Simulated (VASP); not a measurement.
PtS2:

```xyz
3
Lattice="3.5432 0.0000 0.0000 -1.7716 3.0685 0.0000 0.0000 0.0000 5.0388" Properties=species:S:1:pos:R:3 pbc="T T T"
Pt    0.0000    0.0000    0.0000
S     0.0000    2.0457    1.2597
S     1.7716    1.0228    3.7791
```

Base run:

| Quantity | Value |
| --- | --- |
| Program | VASP 6.6.1 |
| Functional | PBE |
| Potentials or basis | VASP PAW PBE potentials, release 64 (Pt, S) |
| Cutoff | 500 eV |
| k mesh | 6 × 6 × 4 |
| Occupations | gaussian, width 0.05 eV |
| Spin | collinear spin |
| Starting moments | [4.0, 0.0, 0.0] μB |
| Hubbard terms | Pt d U = 1.0 eV |

Its results: pressure 1.4 GPa; largest force 0.405 eV/Å.

Task: The run is repeated on the same cell with these changes: moments at the start from [4.0, 0.0, 0.0] to [1.23, 0.9, 0.9]; fixed moment from none to 3.6 μB. What comes out?

Result: Pressure 17.5 GPa; site moments Pt +1.27; S +0.75 μB; largest force 1.484 eV/Å.

Caveats: the cell stands under pressure (at least some runs); the total moment is fixed, so each spin has its own Fermi level and the state may be an excited one (at least some runs); forces of over 1 eV/Å act on the atoms, so gaps and moduli don't describe the material at rest (at least some runs).

Time and hardware: of two timed runs behind this (PBE+U single point; inputs of 3 atoms), the shorter needed 38 s of wall time and the longer 66 s, on one MPI rank of AMD EPYC (Zen 3) or Intel Xeon (Emerald Rapids). Launch command: `mpirun -np 1 vasp_std > vasp.out`. The hosts were shared with other jobs, which can slow a run.
